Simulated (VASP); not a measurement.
Input of a VASP 6.6.1 run:

Contents of INCAR:

```
  PREC = Accurate
  ENCUT = 520
  EDIFF = 1E-6
  ISMEAR = 0
  SIGMA = 0.05
  LREAL = False
  LASPH = True
  NELM = 60
  ALGO = Normal
  ISIF = 2
  LWAVE = False
  LCHARG = False
  GGA = PE
  NBANDS = 16
```

The input KPOINTS:

```
regular mesh
0
Gamma
  10 10 10
```

The input POSCAR:

```
GaN
1.0
    0.0000000000      2.2535006075      2.2535006075
    2.2535006075      0.0000000000      2.2535006075
    2.2535006075      2.2535006075      0.0000000000
Ga N
1 1
Direct
   -0.0665631061     -0.0665631061      0.0665631061
    0.7500000000      0.7500000000      0.7500000000
```

Potentials or basis: VASP PAW PBE potentials, release 64 (Ga_d, N).

Launch:

```sh
$ cat potpaw_PBE.64/Ga_d/POTCAR potpaw_PBE.64/N/POTCAR > POTCAR
$ mpirun -np 1 vasp_std > vasp.out
```

Task: What does it give for the band gap on the k mesh?

Result: 1.46 eV, direct.

Task: Predict the pressure.

Result: 13.3 GPa.

Task: Estimate the largest force.

Result: 3.258 eV/Å.

Forces in eV/Å, atoms in the order of the input:
```
Ga   0.000  0.000  3.258
N    0.000  0.000 -3.258
```

Caveat: the cell differs from its parent crystal (atom 1 (Ga) moved by (+0.000, -0.300) A along [1 1 0] and z); forces of over 1 eV/Å act on the atoms, so gaps and moduli don't describe the material at rest.

The PBE single point behind this (2 atoms in its input) took 72 s of wall time on one MPI rank of Intel Xeon 8259CL. The host was shared with other jobs.
